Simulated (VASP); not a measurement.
# Ta3BN3 (R-3m) in VASP: a series of runs, part 2 of 2

VASP 6.6.1.

## Step 4: Single point, PBE

This run uses another cell than the first one, of 19.28 Å³/atom.

The input, INCAR:

```
SYSTEM = Ta3BN3
PREC     = Accurate       ! precision mode
ENCUT    = 600            ! plane-wave cutoff, eV
EDIFF    = 1E-6           ! SCF threshold, eV
ISMEAR   = 0              ! smearing method
SIGMA    = 0.15           ! smearing width, eV
LREAL    = .FALSE.        ! projectors in reciprocal space
LASPH    = .TRUE.         ! aspherical terms in the spheres
NELM     = 120            ! most SCF steps
ALGO     = Normal         ! electronic algorithm
ISIF     = 2              ! what is computed and relaxed
LWAVE    = .FALSE.        ! write WAVECAR
LCHARG   = .FALSE.        ! write CHGCAR
GGA      = PE             ! functional
NBANDS   = 34             ! bands
GGA_COMPAT= .FALSE.
```

The input, KPOINTS:

```
regular mesh
0
G
  3 3 3
  0 0 0
```

The input, POSCAR:

```
Ta3BN3
1.0
    2.5703614381      1.4839988705      5.8970685114
   -2.5703614381      1.4839988705      5.8970685114
    0.0000000000     -2.9679977341      5.8970685131
Ta B N
3 1 3
Direct
    0.0000000000      0.0000000000      0.5000000000
    0.5000000000      0.0000000000      0.0000000000
    0.0000000000      0.5000000000      0.0000000000
    0.0000000000      0.0000000000      0.0000000000
    0.5000000000      0.5000000000      0.5000000000
    0.9244989113      0.9244989113      0.9244989113
    0.0755010887      0.0755010887      0.0755010887
```

Started as:

```
cat potpaw_PBE.64/Ta_pv/POTCAR potpaw_PBE.64/B/POTCAR potpaw_PBE.64/N/POTCAR > POTCAR
mpirun -np 1 vasp_std > vasp.out
```

Run time: 86 s. Hardware: 1 thread of Intel Xeon (Emerald Rapids), shared host; peak memory 0.4 GiB.

Results (log left out):

| Item | Value |
| --- | --- |
| Free energy | -63.9949 eV |
| Pressure | -0.1 GPa |
| Largest force | 0.059 eV/Å |
| Band gap on the k mesh | zero (an odd number of electrons rules out a gap without spin polarisation) |

Forces on the atoms (eV/Å):
```
Ta   0.000  0.000  0.000
Ta   0.000  0.000  0.000
Ta   0.000  0.000  0.000
B    0.000  0.000  0.000
N    0.000  0.000  0.000
N    0.000  0.000  0.059
N    0.000  0.000 -0.059
```

Stress tensor (GPa, compression positive):
```
-0.03  0.00  0.00
 0.00 -0.03  0.00
 0.00  0.00 -0.11
```

Levels at points of the mesh, in eV from the Fermi level:
| k point | band 22 | band 23 | band 24 | band 25 | band 26 | band 27 | band 28 | band 29 |
| --- | --- | --- | --- | --- | --- | --- | --- | --- |
| (0.00, 0.00, 0.00) | -2.42 | -2.42 | -1.67 | -1.66 | -0.33 | -0.33 | 0.51 | 3.21 |

Caveat: the k points lie up to 0.49 Å⁻¹ apart, too coarse for converged energies and pressures of a metal; spin-orbit coupling is left out, which moves the levels of the heavy elements; an odd number of electrons without spin polarisation forces a metal; a magnetic or distorted state may lie lower.

## Step 5: Single point, PBE

This run uses another cell than the first one, of 13.21 Å³/atom.

The input, INCAR:

```
PREC = Accurate
ENCUT = 600
EDIFF = 1E-6
ISMEAR = 0
SIGMA = 0.15
LREAL = F
LASPH = T
NELM = 120
ALGO = Normal
ISIF = 2
LWAVE = F
LCHARG = F
GGA = PE
NBANDS = 34
GGA_COMPAT = F
```

The input, KPOINTS:

```
regular mesh
0
Gamma
  3 3 3
```

The input, POSCAR:

```
Ta3BN3
1.0
    2.7973942169      1.6150763042      3.4101772179
   -2.7973942169      1.6150763042      3.4101772179
    0.0000000000     -3.2301526083      3.4101772179
Ta B N
3 1 3
Direct
    0.5000000000      0.5000000000      0.0000000000
    0.0000000000      0.5000000000      0.5000000000
    0.5000000000      0.0000000000      0.5000000000
    0.5000000000      0.5000000000      0.5000000000
    0.7902432441      0.7902432441      0.7902432441
    0.2097567559      0.2097567559      0.2097567559
    0.0000000000      0.0000000000      0.0000000000
```

Potentials or basis: VASP PAW PBE potentials, release 64 (Ta_pv, B, N).

Started as:

```
cat potpaw_PBE.64/Ta_pv/POTCAR potpaw_PBE.64/B/POTCAR potpaw_PBE.64/N/POTCAR > POTCAR
mpirun -np 1 vasp_std > vasp.out
```

OUTCAR:

```text
PREC = Accurate
   ENCUT = 600
   EDIFF = 1E-6
   ISMEAR = 0
   LREAL = F
   LASPH = T
   NELM = 120
   ISIF = 2
   GGA = PE

 ion  position               nearest neighbor table
   1  0.500  0.500  0.000-   5 2.05   6 2.05   4 2.35   4 2.35   3 2.80   2 2.80   3 2.80   2 2.80

   2  0.000  0.500  0.500-   5 2.05   6 2.05   4 2.35   4 2.35   3 2.80   3 2.80   1 2.80   1 2.80

   3  0.500  0.000  0.500-   5 2.05   6 2.05   4 2.35   4 2.35   2 2.80   2 2.80   1 2.80   1 2.80

   4  0.500  0.500  0.500-   1 2.35   1 2.35   3 2.35   2 2.35   3 2.35   2 2.35
   5  0.790  0.790  0.790-   2 2.05   3 2.05   1 2.05
   6  0.210  0.210  0.210-   2 2.05   3 2.05   1 2.05
[... 413 lines left out ...]
  Total        0.3700313      0.3700313     -0.1979669     -0.0000000     -0.0000000     -0.0000000
  in kB        6.4131904      6.4131904     -3.4310602     -0.0000000     -0.0000000     -0.0000000
  external PRESSURE =       3.1317735 kB  Pullay stress =       0.0000000 kB

 VOLUME and BASIS-vectors are now :
 -----------------------------------------------------------------------------
  energy-cutoff  :      600.00
  volume of cell :       92.44
      direct lattice vectors                 reciprocal lattice vectors
     2.797394217  1.615076304  3.410177218     0.178737769  0.103194299  0.097746631
    -2.797394217  1.615076304  3.410177218    -0.178737769  0.103194299  0.097746631
     0.000000000 -3.230152608  3.410177218     0.000000000 -0.206388598  0.097746631

 POSITION                                       TOTAL-FORCE (eV/Angst)
 -----------------------------------------------------------------------------------
      0.00000      1.61508      3.41018        -0.000000     -0.000000     -0.000000
     -1.39870     -0.80754      3.41018        -0.000000     -0.000000      0.000000
      1.39870     -0.80754      3.41018         0.000000     -0.000000      0.000000
      0.00000      0.00000      5.11527        -0.000000     -0.000000      0.000000
      0.00000      0.00000      8.08461        -0.000000      0.000000      0.091776
      0.00000      0.00000      2.14592        -0.000000     -0.000000     -0.091776
      0.00000      0.00000      0.00000        -0.000000     -0.000000     -0.000000
 -----------------------------------------------------------------------------------
    total drift:                                0.000000      0.000000     -0.000000

  FREE ENERGIE OF THE ION-ELECTRON SYSTEM (eV)
  ---------------------------------------------------
  free  energy   TOTEN  =       -63.4752310004 eV

  energy  without entropy=      -63.4485008292  energy(sigma->0) =      -63.46186591
```

OSZICAR:

```text
N       E                     dE             d eps       ncg     rms          rms(c)
DAV:   1     0.469263583524E+03    0.46926E+03   -0.29234E+04   408   0.166E+03
DAV:   2    -0.433425898756E+02   -0.51261E+03   -0.49299E+03   476   0.460E+02
DAV:   3    -0.739597555992E+02   -0.30617E+02   -0.29962E+02   536   0.105E+02
DAV:   4    -0.746715232828E+02   -0.71177E+00   -0.70726E+00   494   0.150E+01
DAV:   5    -0.746872721111E+02   -0.15749E-01   -0.15701E-01   510   0.196E+00    0.372E+01
DAV:   6    -0.668642462379E+02    0.78230E+01   -0.10943E+02   524   0.425E+01    0.177E+01
DAV:   7    -0.638434902176E+02    0.30208E+01   -0.20822E+01   592   0.187E+01    0.118E+01
DAV:   8    -0.635964063184E+02    0.24708E+00   -0.50686E+00   566   0.936E+00    0.749E+00
DAV:   9    -0.634730744310E+02    0.12333E+00   -0.63523E-01   554   0.467E+00    0.119E+00
DAV:  10    -0.634762575515E+02   -0.31831E-02   -0.91984E-02   468   0.156E+00    0.520E-01
DAV:  11    -0.634752790038E+02    0.97855E-03   -0.10803E-02   556   0.584E-01    0.275E-01
DAV:  12    -0.634752146371E+02    0.64367E-04   -0.21685E-03   518   0.283E-01    0.692E-02
DAV:  13    -0.634752328487E+02   -0.18212E-04   -0.22294E-04   460   0.788E-02    0.253E-02
DAV:  14    -0.634752308978E+02    0.19509E-05   -0.12884E-05   502   0.203E-02    0.821E-03
DAV:  15    -0.634752310004E+02   -0.10254E-06   -0.26636E-06   414   0.101E-02
   1 F= -.63475231E+02 E0= -.63461866E+02  d E =-.267302E-01
```

It took 39 s on 1 thread of Intel Xeon 8481C, shared host; peak memory 0.24 GiB.

Results:

```
Free energy            : -63.4752 eV
Pressure               : 0.3 GPa
Largest force          : 0.092 eV/Å
Band gap on the k mesh : zero (an odd number of electrons rules out a gap without spin polarisation)
```

Forces in eV/Å, atoms in the order of the input:
```
Ta   0.000  0.000  0.000
Ta   0.000  0.000  0.000
Ta   0.000  0.000  0.000
B    0.000  0.000  0.000
N    0.000  0.000  0.092
N    0.000  0.000 -0.092
N    0.000  0.000  0.000
```

Caveat: the k points lie up to 0.48 Å⁻¹ apart, too coarse for converged energies and pressures of a metal; spin-orbit coupling is left out, which moves the levels of the heavy elements; an odd number of electrons without spin polarisation forces a metal; a magnetic or distorted state may lie lower.

## Step 6: Overview

```csv
cell,gap on the mesh (eV),pressure (GPa),largest force (eV/Å)
"a = 4.710 Å, angles 71.5°, 7 atoms, atomic positions A",none,0.6,0.09
"a = 4.924 Å, angles 79.5°, 7 atoms, atomic positions B",none,0.5,0.15
"a = 6.602 Å, angles 45.8°, 7 atoms, atomic positions C",none,-0.1,0.06
"a = 4.697 Å, angles 73.1°, 7 atoms, atomic positions D",none,0.3,0.09
```

Alike in all rows: task single point; level PBE; potentials or basis VASP PAW PBE potentials, release 64 (Ta_pv, B, N); no spin polarisation; k mesh 3 × 3 × 3; cutoff (eV) 600; smearing gaussian 0.15 eV.

Caveats: all runs use coarse meshes; spin-orbit coupling is left out, which moves the levels of the heavy elements; an odd number of electrons without spin polarisation forces a metal; a magnetic or distorted state may lie lower.

Absolute energies hang on the potentials; compare differences alone.
